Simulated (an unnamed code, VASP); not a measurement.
**FeO: VASP beside the unnamed code**

The input INCAR:

```
SYSTEM = FeO
ALGO = Normal
EDIFF = 1E-7
EDIFFG = -0.01
ENCUT = 600
GGA = RE
IBRION = 2
ISIF = 3
ISMEAR = -1
ISPIN = 2
LASPH = .True.
LCHARG = .False.
LMAXMIX = 4
LORBIT = 11
LREAL = .False.
LWAVE = .False.
MAGMOM = 3 0
NELM = 150
NSW = 80
PREC = Accurate
SIGMA = 0.05
```

File KPOINTS:

```
k-points
0
Gamma
  11 11 11
  0 0 0
```

Contents of POSCAR:

```
FeO
1.0
    0.0000000000      2.1554000000      2.1554000000
    2.1554000000      0.0000000000      2.1554000000
    2.1554000000      2.1554000000      0.0000000000
Fe O
1 1
Direct
    0.0000000000      0.0000000000      0.0000000000
    0.5000000000      0.5000000000      0.5000000000
```

input.yaml

```yaml
crystal:
  lattice:
    - [0.0, 2.1554, 2.1554]
    - [2.1554, 0.0, 2.1554]
    - [2.1554, 2.1554, 0.0]
  atoms:
    - { symbol: Fe, position: [0.0, 0.0, 0.0], spin: 3.0 }
    - { symbol: O, position: [0.5, 0.5, 0.5] }
kpoints:
  mp_grid: { grid: [11, 11, 11] }
scf:
  occupations: { method: fermi_dirac, width: 0.05 }
hamiltonian:
  xc: revpbe
  pseudopotentials: { kind: all_electron, lapw: { basis_error: 0.001 } }
magnetization:
  spin_polarized: true
output:
  forces: true
  stress: true
relax:
  f_tol: 0.01
  max_steps: 60
  cell: {}
```

Alike in both runs: task relaxation of cell and atoms; functional revPBE; k mesh 11 × 11 × 11; occupations fermi-dirac, width 0.05 eV; collinear spin.

```csv
,VASP,unnamed code
version,VASP 6.6.1,unnamed code
potentials or method,"VASP PAW PBE potentials, release 64 (Fe, O), cutoff 600 eV","all-electron LAPW, scalar-relativistic"
```

The unnamed code gave:

* net moment per atom (μB): 2.00
* size of the moment on the site where the two differ most (μB): 0.31
* relaxed volume (Å³/atom): 10.22
* relaxed length of the cell vector where the two differ most (Å): 3.069

Problem. Estimate VASP's values.

Solution. net moment per atom (μB): 2.00; size of the moment on the site where the two differ most (μB): 0.29; relaxed volume (Å³/atom): 10.22; relaxed length of the cell vector where the two differ most (Å): 3.069.

VASP's potentials were made for PBE, not for revPBE. Site moments also hang on the region over which each program counts them. The unnamed code ran all-electron here, and VASP with PAW potentials.

Cost of the runs:

|  | VASP | unnamed code |
| --- | --- | --- |
| wall time | not given | 33 s |
| run on | 1 core | 2 threads |
| processor | Intel Xeon 8259CL | Arm Neoverse V1 |
| launch command | `mpirun -np 1 vasp_std > vasp.out` | `dft run input.yaml --threads 2 --pin off --max-ram 6144MiB --backend cpu --events-out ev --progress --plain --runs-dir out` |

Each run was timed once on a host shared with other jobs, which can slow it. The unnamed code's time covers its whole relaxation, of 4 steps. The unnamed code was a development build. These times show the scale of the cost.
